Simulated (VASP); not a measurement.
# AlN in VASP: further runs

AlN is run at these levels: r2SCAN; tasks: single point.

Everything below comes from runs of VASP 6.6.1. Logs are shortened: lines on timing, memory, paths and dates and some standing lists are left out, and cuts for length are marked.

## (1) The cell of the first run

The cell holds a slab with vacuum, 2 atoms: a = 3.110 Å, b = 3.110 Å, c = 28.000 Å, α = 90.00°, β = 90.00°, γ = 120.00°.

## (2) Single point, r2SCAN

File POSCAR:

```
AlN
1.0
    3.1100000000      0.0000000000      0.0000000000
   -1.5550000000      2.6933390058      0.0000000000
    0.0000000000      0.0000000000     28.0000000000
Al N
1 1
Direct
    0.3333333333      0.6666666667      0.5153035714
    0.6666666667      0.3333333333      0.4846964286
```

File INCAR.step1:

```
SYSTEM = AlN
PREC = Accurate ; ENCUT = 580
ISMEAR = 0 ; SIGMA = 0.02
LREAL = .FALSE. ; LASPH = .TRUE.
NELM = 120 ; LDIPOL = .TRUE.
IDIPOL = 3 ; DIPOL = 0.5 0.5 0.500
NBANDS = 11 ; GGA = PE
ALGO = Normal ; EDIFF = 1E-5
LWAVE = .TRUE. ; LCHARG = .FALSE.
GGA_COMPAT = .FALSE. ; NELMDL = -8
```

File INCAR.step2:

```
SYSTEM = AlN
PREC = Accurate ; ENCUT = 580
EDIFF = 1E-6 ; ISMEAR = 0
SIGMA = 0.02 ; LREAL = .FALSE.
LASPH = .TRUE. ; NELM = 120
ALGO = Normal ; ISIF = 2
LWAVE = .FALSE. ; LCHARG = .TRUE.
LDIPOL = .TRUE. ; IDIPOL = 3
DIPOL = 0.5 0.5 0.500 ; METAGGA = R2SCAN
LMIXTAU = .TRUE. ; LELF = .TRUE.
LVHAR = .TRUE. ; LVACPOTAV = .TRUE.
NBANDS = 11 ; ISTART = 1
GGA_COMPAT = .FALSE.
```

File KPOINTS:

```
Automatic mesh
0
G
  9 9 1
  0 0 0
```

Potentials or basis: VASP PAW PBE potentials, release 64 (Al, N).

On the command line:

```
$ cat potpaw_PBE.64/Al/POTCAR potpaw_PBE.64/N/POTCAR > POTCAR
$ cp INCAR.step1 INCAR
$ mpirun -np 1 vasp_std > vasp.out
$ cp INCAR.step2 INCAR
$ mpirun -np 1 vasp_std > vasp.out
```

OUTCAR:

```text
SYSTEM = AlN
   PREC = Accurate
   ENCUT = 580
   EDIFF = 1E-6
   ISMEAR = 0
   LREAL = .FALSE.
   LASPH = .TRUE.
   NELM = 120
   ISIF = 2
   METAGGA = R2SCAN
   ISTART = 1

 ion  position               nearest neighbor table
   1  0.333  0.667  0.515-   2 1.99   2 1.99   2 1.99
   2  0.667  0.333  0.485-   1 1.99   1 1.99   1 1.99

  LATTYP: Found a hexagonal cell.
 ALAT       =     3.1100000000
 C/A-ratio  =     9.0032154341

  Lattice vectors:

 A1 = (   3.1100000000,   0.0000000000,   0.0000000000)
 A2 = (  -1.5550000000,   2.6933390058,   0.0000000000)
 A3 = (   0.0000000000,   0.0000000000,  28.0000000000)

Analysis of symmetry for initial positions (statically):
=====================================================================
 Subroutine PRICEL returns:
 Original cell was already a primitive cell.

 Routine SETGRP: Setting up the symmetry group for a
 hexagonal supercell.

 Subroutine GETGRP returns: Found  6 space group operations
 (whereof  6 operations were pure point group operations)
 out of a pool of 24 trial point group operations.

The static configuration has the point symmetry C_3v.

Analysis of symmetry for dynamics (positions and initial velocities):
=====================================================================
 Subroutine PRICEL returns:
 Original cell was already a primitive cell.

 Routine SETGRP: Setting up the symmetry group for a
 hexagonal supercell.

 Subroutine GETGRP returns: Found  6 space group operations
 (whereof  6 operations were pure point group operations)
 out of a pool of 24 trial point group operations.

The dynamic configuration has the point symmetry C_3v.

 Subroutine INISYM returns: Found  6 space group operations
 (whereof  6 operations are pure point group operations),
 and found     1 'primitive' translations

----------------------------------------------------------------------------------------

                                     Primitive cell

  volume of cell :     234.5360

  direct lattice vectors                    reciprocal lattice vectors
     3.110000000  0.000000000  0.000000000     0.321543408  0.185643173  0.000000000
    -1.555000000  2.693339006  0.000000000     0.000000000  0.371286347  0.000000000
     0.000000000  0.000000000 28.000000000     0.000000000  0.000000000  0.035714286

  length of vectors
     3.110000000  3.110000000 28.000000000     0.371286347  0.371286347  0.035714286

  position of ions in fractional coordinates (direct lattice)
     0.333333333  0.666666667  0.515303571
     0.666666667  0.333333333  0.484696429

  ion indices of the primitive-cell ions
   primitive index   ion index
                 1           1
                 2           2

----------------------------------------------------------------------------------------

 KPOINTS: Automatic mesh

Automatic generation of k-mesh.
 Grid dimensions read from file:
 generate k-points for:    9    9    1

 Generating k-lattice:

  Cartesian coordinates                     Fractional coordinates (reciprocal lattice)
     0.035727045  0.020627019  0.000000000     0.111111111 -0.000000000  0.000000000
     0.000000000  0.041254039  0.000000000     0.000000000  0.111111111  0.000000000
     0.000000000  0.000000000  0.035714286     0.000000000  0.000000000  1.000000000

  Length of vectors
     0.041254039  0.041254039  0.035714286

  Shift w.r.t. Gamma in fractional coordinates (k-lattice)
     0.000000000  0.000000000  0.000000000

 Subroutine IBZKPT returns following result:
 ===========================================

 Found     12 irreducible k-points:

 Following reciprocal coordinates:
            Coordinates               Weight
  0.000000  0.000000  0.000000      1.000000
  0.111111 -0.000000  0.000000      6.000000
  0.222222 -0.000000  0.000000      6.000000
  0.333333 -0.000000  0.000000      6.000000
  0.444444 -0.000000  0.000000      6.000000
  0.111111  0.111111  0.000000      6.000000
  0.222222  0.111111  0.000000     12.000000
  0.333333  0.111111  0.000000     12.000000
  0.444444  0.111111  0.000000      6.000000
  0.222222  0.222222  0.000000      6.000000
  0.333333  0.222222  0.000000     12.000000
  0.333333  0.333333  0.000000      2.000000
   k-points           NKPTS =     12   k-points in BZ     NKDIM =     12   number of bands    NBANDS=     11
   number of dos      NEDOS =    301   number of ions     NIONS =      2
   total plane-waves  NPLWV = 129024
   dimension x,y,z NGX =    24 NGY =   24 NGZ =  224
   dimension x,y,z NGXF=    48 NGYF=   48 NGZF=  448
   ions per type =               1   1
   NGX,Y,Z   is equivalent  to a cutoff of  12.83, 12.83, 13.30 a.u.
   NGXF,Y,Z  is equivalent  to a cutoff of  25.66, 25.66, 26.60 a.u.
 SYSTEM =  AlN
   PREC   = accura    normal or accurate (medium, high low for compatibility)
   ISTART =      1    job   : 0-new  1-cont  2-samecut
   ICHARG =      0    charge: 1-file 2-atom 10-const
   ISPIN  =      1    spin polarized calculation?
   LNONCOLLINEAR =      F non collinear calculations
   LSORBIT =      F    spin-orbit coupling
   LASPH  =      T    aspherical Exc in radial PAW
   ENCUT  =  580.0 eV  42.63 Ry    6.53 a.u.   6.11  6.11 54.98*2*pi/ulx,y,z
   NELM   =    120;   NELMIN=  2; NELMDL=  0     # of ELM steps
   EDIFF  = 0.1E-05   stopping-criterion for ELM
   LREAL  =      F    real-space projection
   EDIFFG = 0.1E-04   stopping-criterion for IOM
   NSW    =      0    number of steps for IOM
   IBRION =     -1    ionic relax: 0-MD 1-quasi-New 2-CG
   NFREE  =      0    steps in history (QN), initial steepest desc. (CG)
   ISIF   =      2    stress and relaxation
   ISYM   =      2    0-nonsym 1-usesym 2-fastsym
   POTIM  = 0.5000    time-step for ionic-motion
   TEBEG  =    0.0;   TEEND  =   0.0 temperature during run
   PSTRESS=    0.0 pullay stress
   NELECT =       8.0000    total number of electrons
   NUPDOWN=      -1.0000    fix difference up-down
   EMIN   =  10.00;   EMAX   =-10.00  energy-range for DOS
   EFERMI =   0.00;   METHOD = LEGACY
   ISMEAR =     0;   SIGMA  =   0.02  broadening in eV -4-tet -1-fermi 0-gaus
   EFERMI_NEDOS =   21; number of points for ismear=-14 and -15
   IALGO  =     38    algorithm
   IMIX   =      4    mixing-type and parameters
     AMIX     =   0.40;   BMIX     =  1.00
     AMIX_MAG =   1.60;   BMIX_MAG =  1.00
  volume/ion in A,a.u.               =     117.27       791.36
  Fermi-wavevector in a.u.,A,eV,Ry     =   0.530927  1.003307  3.835261  0.281884
  Thomas-Fermi vector in A             =   1.553715
   LORBIT       =      0    0 simple, 1 ext, 2 COOP (PROOUT), +10 PAW based schemes
   METAGGA = R2SCAN    functional components
   LHFCALC =     F    Hartree Fock is set to
   AEXX    =    0.0000 exact exchange contribution
   IVDW    =     0    specifies the selected vdW correction
   LEPSILON=     F    determine dielectric tensor
   LRPA    =     F    only Hartree local field effects (RPA)
 non-spin polarized calculation
 Gauss-broadening in eV      SIGMA  =   0.02
  energy-cutoff  :      580.00
  volume of cell :      234.54
 maximum number of plane-waves:      7488
   NGX = 13   NGY = 13   NGZ =109

 number of electron       7.9999999 magnetization

 dipolmoment           0.000000      0.000000     -0.202215 electrons x Angstroem

 Free energy of the ion-electron system (eV)
  ---------------------------------------------------
  ext. energy  EPLUGINS =         0.00000000
  ---------------------------------------------------
  free energy    TOTEN  =       -15.56962254 eV

  energy without entropy =      -15.56962254  energy(sigma->0) =      -15.56962254

 E-fermi :  -4.0301     XC(G=0):  -1.5932

 val. band max:       -4.1644678660   @ k =   0.0000   0.0000   0.0000
 cond. band min:      -3.7577475165   @ k =   0.0000   0.0000   0.0000
 fundamental gap:      0.4067203495
 Fermi energy:        -4.0301042629

 k-point     1 :       0.0000    0.0000    0.0000
  band No.  band energies     occupation
      1     -18.6763      2.00000
      2      -8.6577      2.00000
      3      -4.1645      2.00000
      4      -4.1645      2.00000
      5      -3.7577      0.00000
      6      -1.0344      0.00000
      7      -0.4987      0.00000
      8       0.4648      0.00000
      9       1.7185      0.00000
     10       2.9170      0.00000
     11       3.3384      0.00000

 k-point     2 :       0.1111   -0.0000    0.0000
  band No.  band energies     occupation
      1     -18.5457      2.00000
      2      -8.4755      2.00000
      3      -4.8384      2.00000
      4      -4.2857      2.00000
      5      -3.5423      0.00000
      6      -0.7752      0.00000
      7      -0.2367      0.00000
      8       0.7344      0.00000
      9       2.0137      0.00000
     10       3.2568      0.00000
     11       3.5804      0.00000

 k-point     3 :       0.2222   -0.0000    0.0000
  band No.  band energies     occupation
      1     -18.1892      2.00000
      2      -8.0325      2.00000
      3      -6.0352      2.00000
      4      -4.5729      2.00000
      5      -3.1412      0.00000
      6      -0.0217      0.00000
      7       0.5166      0.00000
      8       1.4917      0.00000
      9       2.7828      0.00000
     10       3.6510      0.00000
     11       4.2371      0.00000
[... 99 lines left out ...]
 k-point    11 :       0.3333    0.2222    0.0000
  band No.  band energies     occupation
      1     -17.2344      2.00000
      2      -8.2440      2.00000
      3      -6.5726      2.00000
      4      -5.3903      2.00000
      5      -1.8939      0.00000
      6       0.3326      0.00000
      7       2.6410      0.00000
      8       3.7950      0.00000
      9       4.3089      0.00000
     10       5.2412      0.00000
     11       5.9478      0.00000

 k-point    12 :       0.3333    0.3333    0.0000
  band No.  band energies     occupation
      1     -17.1395      2.00000
      2      -7.7455      2.00000
      3      -7.4698      2.00000
      4      -5.1749      2.00000
      5      -1.4053      0.00000
      6      -0.0670      0.00000
      7       1.9842      0.00000
      8       5.5824      0.00000
      9       5.6995      0.00000
     10       5.8702      0.00000
     11       6.2128      0.00000

------------------------ aborting loop because EDIFF is reached ----------------------------------------

  FORCE on cell =-STRESS in cart. coord.  units (eV):
  Direction    XX          YY          ZZ          XY          YZ          ZX
  --------------------------------------------------------------------------------------
  -------------------------------------------------------------------------------------
  Total       -2.0490547     -2.0490547     -5.0271465      0.0000000     -0.0000000      0.0000000
  in kB      -13.9976362    -13.9976362    -34.3417704      0.0000000     -0.0000000      0.0000000
  external PRESSURE =     -20.7790143 kB  Pullay stress =       0.0000000 kB

 VOLUME and BASIS-vectors are now :
 -----------------------------------------------------------------------------
  energy-cutoff  :      580.00
  volume of cell :      234.54
      direct lattice vectors                 reciprocal lattice vectors
     3.110000000  0.000000000  0.000000000     0.321543408  0.185643173  0.000000000
    -1.555000000  2.693339006  0.000000000     0.000000000  0.371286347  0.000000000
     0.000000000  0.000000000 28.000000000     0.000000000  0.000000000  0.035714286

 POSITION                                       TOTAL-FORCE (eV/Angst)
 -----------------------------------------------------------------------------------
     -0.00000      1.79556     14.42850         0.000000      0.000000     -5.875160
      1.55500      0.89778     13.57150        -0.000000      0.000000      5.875160
 -----------------------------------------------------------------------------------
    total drift:                               -0.000001      0.000000      0.000185

  FREE ENERGIE OF THE ION-ELECTRON SYSTEM (eV)
  ---------------------------------------------------
  free  energy   TOTEN  =       -15.5696225398 eV

  energy  without entropy=      -15.5696225398  energy(sigma->0) =      -15.56962254

 vacuum level on the upper side and lower side of the slab        -1.111         3.258
```

Run time: 1.8 min. Hardware: 1 thread of Intel Xeon 6975P-C (Granite Rapids), shared host; peak memory 0.41 GiB.

What came out:

```
Free energy            : -15.5696 eV
Largest force          : 5.875 eV/Å
Band gap on the k mesh : 0.41 eV
```

Forces on the atoms (eV/Å):
```
Al   0.000  0.000 -5.875
N    0.000  0.000  5.875
```

Caveat: the PAW data sets were made with another functional, which shifts forces and pressure a little.

## (3) Single point, r2SCAN

File POSCAR:

```
AlN
1.0
    3.1100000000      0.0000000000      0.0000000000
   -1.5550000000      2.6933390058      0.0000000000
    0.0000000000      0.0000000000     28.0000000000
Al N
1 1
Direct
    0.3333333333      0.6666666667      0.5025535714
    0.6666666667      0.3333333333      0.4974464286
```

INCAR.step1 is that of step 2.

File INCAR.step2:

```
SYSTEM = AlN
PREC = Accurate ; ENCUT = 580
EDIFF = 1E-6 ; ISMEAR = 0
SIGMA = 0.02 ; LREAL = .FALSE.
LASPH = .TRUE. ; NELM = 120
ALGO = Normal ; ISIF = 2
LWAVE = .FALSE. ; LCHARG = .FALSE.
LDIPOL = .TRUE. ; IDIPOL = 3
DIPOL = 0.5 0.5 0.500 ; METAGGA = R2SCAN
LMIXTAU = .TRUE. ; NBANDS = 11
ISTART = 1 ; GGA_COMPAT = .FALSE.
```

File KPOINTS:

```
regular mesh
0
G
  9 9 1
  0 0 0
```

Potentials or basis: VASP PAW PBE potentials, release 64 (Al, N).

On the command line:

```
$ cat potpaw_PBE.64/Al/POTCAR potpaw_PBE.64/N/POTCAR > POTCAR
$ cp INCAR.step1 INCAR
$ mpirun -np 1 vasp_std > vasp.out
$ cp INCAR.step2 INCAR
$ mpirun -np 1 vasp_std > vasp.out
```

Wall time 98 s (1 thread of Intel Xeon 6975P-C (Granite Rapids), shared host); peak memory 0.41 GiB.

Results (log left out):

```yaml
Free_energy: -17.9650 eV
Largest_force: 0.953 eV/Å
Band_gap_on_the_k_mesh: 3.23 eV (least direct gap 3.89 eV)
```

Forces in eV/Å, atoms in the order of the input:
```
Al   0.000  0.000 -0.953
N    0.000  0.000  0.953
```

Levels at points of the mesh, in eV from the valence-band top:
```csv
k point,band 1,band 2,band 3,band 4,band 5,band 6,band 7,band 8,band 9
"(0.00, 0.00, 0.00)",-14.48,-2.36,-0.66,-0.66,3.23,5.13,5.52,6.07,6.28
```

Caveat: the PAW data sets were made with another functional, which shifts forces and pressure a little.

## (4) Single point, r2SCAN

File POSCAR:

```
AlN
1.0
    3.1100000000      0.0000000000      0.0000000000
   -1.5550000000      2.6933390058      0.0000000000
    0.0000000000      0.0000000000     28.0000000000
Al N
1 1
Direct
    0.3333333333      0.6666666667      0.5076607143
    0.6666666667      0.3333333333      0.4923392857
```

File INCAR.step1:

```
SYSTEM = AlN
PREC = Accurate ; ENCUT = 580
ISMEAR = 0 ; SIGMA = 0.02
LREAL = .False. ; LASPH = .True.
NELM = 120 ; LDIPOL = .True.
IDIPOL = 3 ; DIPOL = 0.5 0.5 0.500
NBANDS = 11 ; GGA = PE
ALGO = Normal ; EDIFF = 1E-5
LWAVE = .True. ; LCHARG = .False.
GGA_COMPAT = .False. ; NELMDL = -8
```

File INCAR.step2:

```
SYSTEM = AlN
PREC = Accurate ; ENCUT = 580
EDIFF = 1E-6 ; ISMEAR = 0
SIGMA = 0.02 ; LREAL = .False.
LASPH = .True. ; NELM = 120
ALGO = Normal ; ISIF = 2
LWAVE = .False. ; LCHARG = .False.
LDIPOL = .True. ; IDIPOL = 3
DIPOL = 0.5 0.5 0.500 ; METAGGA = R2SCAN
LMIXTAU = .True. ; NBANDS = 11
ISTART = 1 ; GGA_COMPAT = .False.
```

File KPOINTS:

```
Automatic mesh
0
Gamma
  9 9 1
  0 0 0
```

On the command line:

```
$ cat potpaw_PBE.64/Al/POTCAR potpaw_PBE.64/N/POTCAR > POTCAR
$ cp INCAR.step1 INCAR
$ mpirun -np 1 vasp_std > vasp.out
$ cp INCAR.step2 INCAR
$ mpirun -np 1 vasp_std > vasp.out
```

It took 93 s on 1 thread of Intel Xeon 6975P-C (Granite Rapids), shared host; peak memory 0.4 GiB.

It converged, with:

* Free energy: -17.4251 eV
* Largest force: 2.828 eV/Å
* Band gap on the k mesh: 2.32 eV (least direct gap 2.58 eV)

Forces on the atoms (eV/Å):
```
Al   0.000  0.000 -2.828
N    0.000  0.000  2.828
```

Levels at points of the mesh, in eV from the valence-band top:
```tsv
k point	band 1	band 2	band 3	band 4	band 5	band 6	band 7	band 8
(0.00, 0.00, 0.00)	-14.31	-2.68	-0.27	-0.27	2.32	4.50	5.03	5.91
```

Caveat: the PAW data sets were made with another functional, which shifts forces and pressure a little.

## (5) Single point, r2SCAN

File POSCAR:

```
AlN
1.0
    3.1100000000      0.0000000000      0.0000000000
   -1.5550000000      2.6933390058      0.0000000000
    0.0000000000      0.0000000000     28.0000000000
Al N
1 1
Direct
    0.3333333333      0.6666666667      0.5127500000
    0.6666666667      0.3333333333      0.4872500000
```

File INCAR.step1:

```
  ALGO = Normal
  DIPOL = 0.5 0.5 0.500
  EDIFF = 1E-5
  ENCUT = 580
  GGA = PE
  GGA_COMPAT = F
  IDIPOL = 3
  ISMEAR = 0
  LASPH = T
  LCHARG = F
  LDIPOL = T
  LREAL = F
  LWAVE = T
  NBANDS = 11
  NELM = 120
  NELMDL = -8
  PREC = Accurate
  SIGMA = 0.02
```

File INCAR.step2:

```
  ALGO = Normal
  DIPOL = 0.5 0.5 0.500
  EDIFF = 1E-6
  ENCUT = 580
  GGA_COMPAT = F
  IDIPOL = 3
  ISIF = 2
  ISMEAR = 0
  ISTART = 1
  LASPH = T
  LCHARG = T
  LDIPOL = T
  LELF = T
  LMIXTAU = T
  LREAL = F
  LVACPOTAV = T
  LVHAR = T
  LWAVE = F
  METAGGA = R2SCAN
  NBANDS = 11
  NELM = 120
  PREC = Accurate
  SIGMA = 0.02
```

File KPOINTS:

```
k-points
0
Gamma
  9 9 1
```

On the command line:

```
$ cat potpaw_PBE.64/Al/POTCAR potpaw_PBE.64/N/POTCAR > POTCAR
$ cp INCAR.step1 INCAR
$ mpirun -np 1 vasp_std > vasp.out
$ cp INCAR.step2 INCAR
$ mpirun -np 1 vasp_std > vasp.out
```

It took 1.9 min on 1 thread of Intel Xeon 6975P-C (Granite Rapids), shared host; peak memory 0.41 GiB.

The run converged. Its results:

```yaml
Free_energy: -16.3368 eV
Largest_force: 4.844 eV/Å
Band_gap_on_the_k_mesh: 1.14 eV
```

Forces on the atoms (eV/Å):
```
Al   0.000  0.000 -4.844
N    0.000  0.000  4.844
```

Levels at points of the mesh, in eV from the valence-band top:
```tsv
k point	band 1	band 2	band 3	band 4	band 5	band 6	band 7	band 8
(0.00, 0.00, 0.00)	-14.36	-3.70	0.00	0.00	1.14	3.71	4.25	5.20
```

Caveat: the PAW data sets were made with another functional, which shifts forces and pressure a little.

## (6) Overview

```csv
cell,gap on the mesh (eV),largest force (eV/Å)
"as given, atomic positions A",0.41,5.88
"as given, atomic positions B",3.23,0.95
"as given, atomic positions C",2.32,2.83
"as given, atomic positions D",1.14,4.84
```

Alike in all rows: task single point; level r2SCAN; potentials or basis VASP PAW PBE potentials, release 64 (Al, N); no spin polarisation; k mesh 9 × 9 × 1; cutoff (eV) 580; smearing gaussian 0.02 eV.

Caveats: the PAW data sets were made with another functional, which shifts forces and pressure a little.

Absolute energies hang on the potentials; compare differences alone.
